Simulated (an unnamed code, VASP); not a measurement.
## CdS: VASP beside the unnamed code

```xyz
8
Lattice="4.2523 0.0000 0.0000 0.0000 6.9294 0.0000 0.0000 0.0000 6.8183" Properties=species:S:1:pos:R:3 pbc="T T T"
Cd    2.1262    0.0000    0.0000
Cd    4.2523    3.4647    1.1365
Cd    4.2523    0.0000    3.4092
Cd    2.1262    3.4647    4.5455
S     2.1262    4.3170    0.0000
S     4.2523    0.8523    1.1365
S     4.2523    4.3170    3.4092
S     2.1262    0.8523    4.5455
```

Alike in both runs: task single point; functional LDA; k mesh 4 × 4 × 4; occupations gaussian, width 0.1 eV; no spin polarisation.

|  | VASP | unnamed code |
| --- | --- | --- |
| version | VASP 6.6.1 | unnamed code |
| potentials or method | VASP PAW LDA potentials, release 64 (Cd, S) | scalar-relativistic, plane waves, PAW |
| plane-wave cutoff (eV) | 500 | 420 |
| valence electrons in the cell | 72 | 104 |

VASP gave:

- gap on the k mesh at the Fermi level (eV): 0.77
- least direct gap on the mesh (eV): 0.77
- pressure (GPa): -2.2
- rms of the force components (eV/Å): 0.346

Task: Estimate the unnamed code's values.

Result: gap on the k mesh at the Fermi level (eV): 0.75; least direct gap on the mesh (eV): 0.75; pressure (GPa): -2.6; rms of the force components (eV/Å): 0.328.

The unnamed code warns that its potentials were made for another functional, while VASP's fit it. LDA's correlation is that of Perdew and Zunger in VASP and of Perdew and Wang (1992) in the unnamed code. VASP's potentials hold 72 valence electrons a cell and the unnamed code's 104, so a difference there can come from the potentials and not from the codes. The unnamed code's warnings: structure snapped to symmetry.

Run times:

|  | VASP | unnamed code |
| --- | --- | --- |
| wall time | not given | 4 s |
| run on | 1 core | 4 threads |
| processor | AMD EPYC 9755 | Intel Xeon Platinum 8488C (Sapphire Rapids) |
| launch command | `mpirun -np 1 vasp_std > vasp.out` | `dft run input.yaml --threads 4 --pin off --max-ram 12288MiB --backend cpu --events-out ev --progress --plain --runs-dir out` |

Each time is that of a single run on a host shared with other jobs, which can slow it. A time includes anything else that the run computed. The unnamed code was a development build.
